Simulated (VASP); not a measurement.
# ZnO (P6_3mc) in VASP: a series of runs

Aim: see how the results for ZnO move with the level of theory and the settings. Levels: PBE, LDA. Tasks: single point.

All numbers are computed with VASP 6.6.1; they aren't measurements. Logs are shortened: lines on timing, memory, paths and dates and some standing lists are left out, and cuts for length are marked.

## 1. The cell of the first run

The structure is hexagonal, space group P6_3mc (No. 186). The conventional cell has a = 3.230 Å, b = 3.230 Å, c = 5.215 Å, α = 90.00°, β = 90.00°, γ = 120.00°. Within 2.6 Å of Zn (site symmetry 3m) lie 4 O at 1.97 to 1.98 Å. O (site symmetry 3m) has 4 Zn at 1.97 to 1.98 Å within 2.6 Å.

## 2. Single point, PBE

Contents of INCAR:

```
ALGO     = Normal         # electronic algorithm
EDIFF    = 1E-6           # SCF threshold, eV
ENCUT    = 600            # plane-wave cutoff, eV
GGA      = PE             # functional
GGA_COMPAT= F            
ISIF     = 2              # what is computed and relaxed
ISMEAR   = -1             # smearing method
LASPH    = T              # aspherical terms in the spheres
LCHARG   = F              # write CHGCAR
LREAL    = F              # projectors in reciprocal space
LWAVE    = F              # write WAVECAR
NBANDS   = 26             # bands
NELM     = 120            # most SCF steps
PREC     = Accurate       # precision mode
SIGMA    = 0.05           # smearing width, eV
```

Contents of KPOINTS:

```
k-points
0
Gamma
  9 9 5
```

Contents of POSCAR:

```
ZnO
1.0
    3.2299240000      0.0000000000      0.0000000000
   -1.6149620000      2.7971960000      0.0000000000
    0.0000000000      0.0000000000      5.2145190000
Zn O
2 2
Direct
    0.6666670000      0.3333330000      0.4985410000
    0.3333330000      0.6666670000      0.9985410000
    0.3333330000      0.6666670000      0.3774590000
    0.6666670000      0.3333330000      0.8774590000
```

Potentials or basis: VASP PAW PBE potentials, release 64 (Zn, O).

Launch:

```bash
> cat potpaw_PBE.64/Zn/POTCAR potpaw_PBE.64/O/POTCAR > POTCAR
> mpirun -np 1 vasp_std > vasp.out
```

OUTCAR:

```text
EDIFF = 1E-6
   ENCUT = 600
   GGA = PE
   ISIF = 2
   ISMEAR = -1
   LASPH = T
   LREAL = F
   NELM = 120
   PREC = Accurate

 ion  position               nearest neighbor table
   1  0.667  0.333  0.499-   3 1.97   3 1.97   3 1.97   4 1.98
   2  0.333  0.667  0.999-   4 1.97   4 1.97   4 1.97   3 1.98
   3  0.333  0.667  0.377-   1 1.97   1 1.97   1 1.97   2 1.98
   4  0.667  0.333  0.877-   2 1.97   2 1.97   2 1.97   1 1.98

  LATTYP: Found a hexagonal cell.
 ALAT       =     3.2299240000
 C/A-ratio  =     1.6144401540

  Lattice vectors:

 A1 = (   3.2299240000,   0.0000000000,   0.0000000000)
 A2 = (  -1.6149620000,   2.7971960000,   0.0000000000)
 A3 = (   0.0000000000,   0.0000000000,   5.2145190000)

Analysis of symmetry for initial positions (statically):
=====================================================================
 Subroutine PRICEL returns:
 Original cell was already a primitive cell.

 Routine SETGRP: Setting up the symmetry group for a
 hexagonal supercell.

 Subroutine GETGRP returns: Found 12 space group operations
 (whereof  6 operations were pure point group operations)
 out of a pool of 24 trial point group operations.

The static configuration has the point symmetry C_3v.
 The point group associated with its full space group is C_6v.

Analysis of symmetry for dynamics (positions and initial velocities):
=====================================================================
 Subroutine PRICEL returns:
 Original cell was already a primitive cell.

 Routine SETGRP: Setting up the symmetry group for a
 hexagonal supercell.

 Subroutine GETGRP returns: Found 12 space group operations
 (whereof  6 operations were pure point group operations)
 out of a pool of 24 trial point group operations.

The dynamic configuration has the point symmetry C_3v.
 The point group associated with its full space group is C_6v.

 Subroutine INISYM returns: Found 12 space group operations
 (whereof  6 operations are pure point group operations),
 and found     1 'primitive' translations

----------------------------------------------------------------------------------------

                                     Primitive cell

  volume of cell :      47.1118

  direct lattice vectors                    reciprocal lattice vectors
     3.229924000  0.000000000  0.000000000     0.309604808  0.178750434  0.000000000
    -1.614962000  2.797196000  0.000000000     0.000000000  0.357500869  0.000000000
     0.000000000  0.000000000  5.214519000     0.000000000  0.000000000  0.191772242

  length of vectors
     3.229924000  3.229923795  5.214519000     0.357500846  0.357500869  0.191772242

  position of ions in fractional coordinates (direct lattice)
     0.666667000  0.333333000  0.498541000
     0.333333000  0.666667000  0.998541000
     0.333333000  0.666667000  0.377459000
     0.666667000  0.333333000  0.877459000

  ion indices of the primitive-cell ions
   primitive index   ion index
                 1           1
                 2           2
                 3           3
                 4           4

----------------------------------------------------------------------------------------

 KPOINTS: k-points

Automatic generation of k-mesh.
 Grid dimensions read from file:
 generate k-points for:    9    9    5

 Generating k-lattice:

  Cartesian coordinates                     Fractional coordinates (reciprocal lattice)
     0.034400534  0.019861159  0.000000000     0.111111111 -0.000000000  0.000000000
     0.000000000  0.039722319  0.000000000     0.000000000  0.111111111  0.000000000
     0.000000000  0.000000000  0.038354448     0.000000000  0.000000000  0.200000000

  Length of vectors
     0.039722316  0.039722319  0.038354448

  Shift w.r.t. Gamma in fractional coordinates (k-lattice)
     0.000000000  0.000000000  0.000000000

 Subroutine IBZKPT returns following result:
 ===========================================

 Found     36 irreducible k-points:

 Following reciprocal coordinates:
            Coordinates               Weight
  0.000000  0.000000  0.000000      1.000000
  0.111111  0.000000  0.000000      6.000000
  0.222222  0.000000  0.000000      6.000000
  0.333333  0.000000  0.000000      6.000000
  0.444444  0.000000  0.000000      6.000000
  0.111111  0.111111  0.000000      6.000000
[... 16 lines left out ...]
  0.333333  0.222222  0.200000     24.000000
  0.333333  0.333333  0.200000      4.000000
 [... further k-points ...]
   k-points           NKPTS =     36   k-points in BZ     NKDIM =     36   number of bands    NBANDS=     26
   number of dos      NEDOS =    301   number of ions     NIONS =      4
   total plane-waves  NPLWV =  32928
   dimension x,y,z NGX =    28 NGY =   28 NGZ =   42
   dimension x,y,z NGXF=    56 NGYF=   56 NGZF=   84
   ions per type =               2   2
   NGX,Y,Z   is equivalent  to a cutoff of  14.41, 14.41, 13.39 a.u.
   NGXF,Y,Z  is equivalent  to a cutoff of  28.82, 28.82, 26.78 a.u.
 SYSTEM =  unknown system
   PREC   = accura    normal or accurate (medium, high low for compatibility)
   ISTART =      0    job   : 0-new  1-cont  2-samecut
   ICHARG =      2    charge: 1-file 2-atom 10-const
   ISPIN  =      1    spin polarized calculation?
   LNONCOLLINEAR =      F non collinear calculations
   LSORBIT =      F    spin-orbit coupling
   LASPH  =      T    aspherical Exc in radial PAW
   ENCUT  =  600.0 eV  44.10 Ry    6.64 a.u.   6.45  6.45 10.41*2*pi/ulx,y,z
   NELM   =    120;   NELMIN=  2; NELMDL= -5     # of ELM steps
   EDIFF  = 0.1E-05   stopping-criterion for ELM
   LREAL  =      F    real-space projection
   EDIFFG = 0.1E-04   stopping-criterion for IOM
   NSW    =      0    number of steps for IOM
   IBRION =     -1    ionic relax: 0-MD 1-quasi-New 2-CG
   NFREE  =      0    steps in history (QN), initial steepest desc. (CG)
   ISIF   =      2    stress and relaxation
   ISYM   =      2    0-nonsym 1-usesym 2-fastsym
   POTIM  = 0.5000    time-step for ionic-motion
   TEBEG  =    0.0;   TEEND  =   0.0 temperature during run
   PSTRESS=    0.0 pullay stress
   NELECT =      36.0000    total number of electrons
   NUPDOWN=      -1.0000    fix difference up-down
   EMIN   =  10.00;   EMAX   =-10.00  energy-range for DOS
   EFERMI =   0.00;   METHOD = LEGACY
   ISMEAR =    -1;   SIGMA  =   0.05  broadening in eV -4-tet -1-fermi 0-gaus
   EFERMI_NEDOS =   21; number of points for ismear=-14 and -15
   IALGO  =     38    algorithm
   IMIX   =      4    mixing-type and parameters
     AMIX     =   0.40;   BMIX     =  1.00
     AMIX_MAG =   1.60;   BMIX_MAG =  1.00
  volume/ion in A,a.u.               =      11.78        79.48
  Fermi-wavevector in a.u.,A,eV,Ry     =   1.496692  2.828338 30.478244  2.240088
  Thomas-Fermi vector in A             =   2.608676
   LORBIT       =      0    0 simple, 1 ext, 2 COOP (PROOUT), +10 PAW based schemes
   GGA     = PE    functional components
   LHFCALC =     F    Hartree Fock is set to
   AEXX    =    0.0000 exact exchange contribution
   IVDW    =     0    specifies the selected vdW correction
   LEPSILON=     F    determine dielectric tensor
   LRPA    =     F    only Hartree local field effects (RPA)
 non-spin polarized calculation
  energy-cutoff  :      600.00
  volume of cell :       47.11
 maximum number of plane-waves:      1591
 NGX is ok and might be reduce to    28

 number of electron      36.0000007 magnetization

 Free energy of the ion-electron system (eV)
  ---------------------------------------------------
  ext. energy  EPLUGINS =         0.00000000
  ---------------------------------------------------
  free energy    TOTEN  =       -17.80650797 eV

  energy without entropy =      -17.80650434  energy(sigma->0) =      -17.80650616

 E-fermi :   1.7375     XC(G=0): -10.9666

 val. band max:        1.3011511910   @ k =   0.0000   0.0000   0.0000
 cond. band min:       2.0961413738   @ k =   0.0000   0.0000   0.0000
 fundamental gap:      0.7949901827
 Fermi energy:         1.7375049572

 k-point     1 :       0.0000    0.0000    0.0000
  band No.  band energies     occupation
      1     -16.8790      2.00000
      2     -16.1441      2.00000
      3      -4.4493      2.00000
      4      -4.4493      2.00000
      5      -4.4311      2.00000
      6      -4.4066      2.00000
[... 18 lines left out ...]
     25      15.5451      0.00000
     26      15.5451      0.00000

 k-point     2 :       0.1111    0.0000    0.0000
  band No.  band energies     occupation
      1     -16.8100      2.00000
      2     -16.1133      2.00000
      3      -4.5314      2.00000
      4      -4.4098      2.00000
      5      -4.3659      2.00000
      6      -4.3344      2.00000
[... 18 lines left out ...]
     25      15.5107      0.00000
     26      15.6880      0.00000

 k-point     3 :       0.2222    0.0000    0.0000
  band No.  band energies     occupation
      1     -16.6258      2.00000
      2     -16.0396      2.00000
      3      -4.6875      2.00000
      4      -4.3568      2.00000
      5      -4.3172      2.00000
      6      -4.2166      2.00000
[... 18 lines left out ...]
     25      14.8474      0.00000
     26      15.6462      0.00000

 k-point     4 :       0.3333    0.0000    0.0000
  band No.  band energies     occupation
      1     -16.3918      2.00000
      2     -15.9706      2.00000
      3      -4.7741      2.00000
      4      -4.4113      2.00000
      5      -4.2331      2.00000
      6      -4.0379      2.00000
[... 18 lines left out ...]
     25      14.7740      0.00000
     26      15.4821      0.00000

 k-point     5 :       0.4444    0.0000    0.0000
  band No.  band energies     occupation
      1     -16.2079      2.00000
      2     -15.9508      2.00000
      3      -4.7225      2.00000
      4      -4.4867      2.00000
      5      -4.1940      2.00000
      6      -3.8533      2.00000
[... 18 lines left out ...]
     25      14.5813      0.00000
     26      15.6139      0.00000

 k-point     6 :       0.1111    0.1111    0.0000
  band No.  band energies     occupation
      1     -16.6833      2.00000
      2     -16.0611      2.00000
      3      -4.6122      2.00000
      4      -4.4190      2.00000
      5      -4.3056      2.00000
      6      -4.2658      2.00000
[... 427 lines left out ...]
 k-point    21 :       0.4444    0.1111    0.2000
  band No.  band energies     occupation
      1     -16.1303      2.00000
      2     -15.9690      2.00000
      3      -4.7001      2.00000
      4      -4.5409      2.00000
      5      -4.1849      2.00000
      6      -3.8984      2.00000
[... 18 lines left out ...]
     25      14.3125      0.00000
     26      15.3617      0.00000

 k-point    22 :       0.2222    0.2222    0.2000
  band No.  band energies     occupation
      1     -16.2451      2.00000
      2     -15.9792      2.00000
      3      -4.6234      2.00000
      4      -4.5379      2.00000
      5      -4.1533      2.00000
      6      -4.1212      2.00000
[... 18 lines left out ...]
     25      13.3984      0.00000
     26      16.6735      0.00000

 k-point    23 :       0.3333    0.2222    0.2000
  band No.  band energies     occupation
      1     -16.0989      2.00000
      2     -15.9681      2.00000
      3      -4.5511      2.00000
      4      -4.3763      2.00000
      5      -4.1956      2.00000
      6      -3.9879      2.00000
[... 18 lines left out ...]
     25      14.2133      0.00000
     26      15.7304      0.00000

 k-point    24 :       0.3333    0.3333    0.2000
  band No.  band energies     occupation
      1     -16.0067      2.00000
      2     -16.0067      2.00000
      3      -4.4621      2.00000
      4      -4.2383      2.00000
      5      -4.2383      2.00000
      6      -3.8993      2.00000
[... 18 lines left out ...]
     25      14.8819      0.00000
     26      15.9860      0.00000

 [... further k-points ...]

------------------------ aborting loop because EDIFF is reached ----------------------------------------

  FORCE on cell =-STRESS in cart. coord.  units (eV):
  Direction    XX          YY          ZZ          XY          YZ          ZX
  --------------------------------------------------------------------------------------
  -------------------------------------------------------------------------------------
  Total        2.1878542      2.1878538      2.1751489      0.0000000     -0.0000000      0.0000000
  in kB       74.4045498     74.4045373     73.9724705      0.0000000     -0.0000000      0.0000000
  external PRESSURE =      74.2605192 kB  Pullay stress =       0.0000000 kB

 VOLUME and BASIS-vectors are now :
 -----------------------------------------------------------------------------
  energy-cutoff  :      600.00
  volume of cell :       47.11
      direct lattice vectors                 reciprocal lattice vectors
     3.229924000  0.000000000  0.000000000     0.309604808  0.178750434  0.000000000
    -1.614962000  2.797196000  0.000000000     0.000000000  0.357500869  0.000000000
     0.000000000  0.000000000  5.214519000     0.000000000  0.000000000  0.191772242

 POSITION                                       TOTAL-FORCE (eV/Angst)
 -----------------------------------------------------------------------------------
      1.61496      0.93240      2.59965        -0.000000     -0.000000     -0.000199
     -0.00000      1.86480      5.20691         0.000000      0.000000     -0.000199
     -0.00000      1.86480      1.96827        -0.000000      0.000000      0.000199
      1.61496      0.93240      4.57553         0.000000     -0.000000      0.000199
 -----------------------------------------------------------------------------------
    total drift:                               -0.001588      0.000917      0.000687

  FREE ENERGIE OF THE ION-ELECTRON SYSTEM (eV)
  ---------------------------------------------------
  free  energy   TOTEN  =       -17.8065079720 eV

  energy  without entropy=      -17.8065043409  energy(sigma->0) =      -17.80650616
```

It took 72 s on 1 thread of Intel Xeon 8481C, shared host; peak memory 0.2 GiB.

Results:

| Quantity | Value |
| --- | --- |
| Free energy | -17.8065 eV |
| Pressure | 7.4 GPa |
| Band gap on the k mesh | 0.79 eV |

Caveat: the cell stands under pressure; semilocal functionals underestimate gaps, and a narrow one can read as zero.

## 3. Single point, LDA

Contents of INCAR:

```
SYSTEM = ZnO
  PREC = Accurate
  ENCUT = 600
  EDIFF = 1E-6
  ISMEAR = -1
  SIGMA = 0.05
  LREAL = .False.
  LASPH = .True.
  NELM = 120
  ALGO = Normal
  ISIF = 2
  LWAVE = .False.
  LCHARG = .False.
  GGA = CA
  NBANDS = 26
  GGA_COMPAT = .False.
```

Contents of KPOINTS:

```
regular mesh
0
Gamma
  9 9 5
  0 0 0
```

POSCAR is that of step 2.

Potentials or basis: VASP PAW LDA potentials, release 64 (Zn, O).

Launch:

```bash
> cat potpaw_LDA.64/Zn/POTCAR potpaw_LDA.64/O/POTCAR > POTCAR
> mpirun -np 1 vasp_std > vasp.out
```

It took 51 s on 1 thread of Intel Xeon (Emerald Rapids), shared host; peak memory 0.18 GiB.

Results (log left out):

* Free energy: -21.1433 eV
* Pressure: -4.9 GPa
* Largest force: 0.004 eV/Å
* Band gap on the k mesh: 0.75 eV

Forces in eV/Å, atoms in the order of the input:
```
Zn   0.000  0.000  0.004
Zn   0.000  0.000  0.004
O    0.000  0.000 -0.004
O    0.000  0.000 -0.004
```

Stress tensor (GPa, compression positive):
```
-4.92  0.00  0.00
 0.00 -4.92  0.00
 0.00  0.00 -4.80
```

Levels at points of the mesh, in eV from the valence-band top:
| k point | band 15 | band 16 | band 17 | band 18 | band 19 | band 20 | band 21 | band 22 |
| --- | --- | --- | --- | --- | --- | --- | --- | --- |
| (0.00, 0.00, 0.00) | -0.81 | -0.09 | 0.00 | 0.00 | 0.75 | 5.14 | 8.08 | 12.76 |

Caveat: the cell stands under tension; semilocal functionals underestimate gaps, and a narrow one can read as zero.
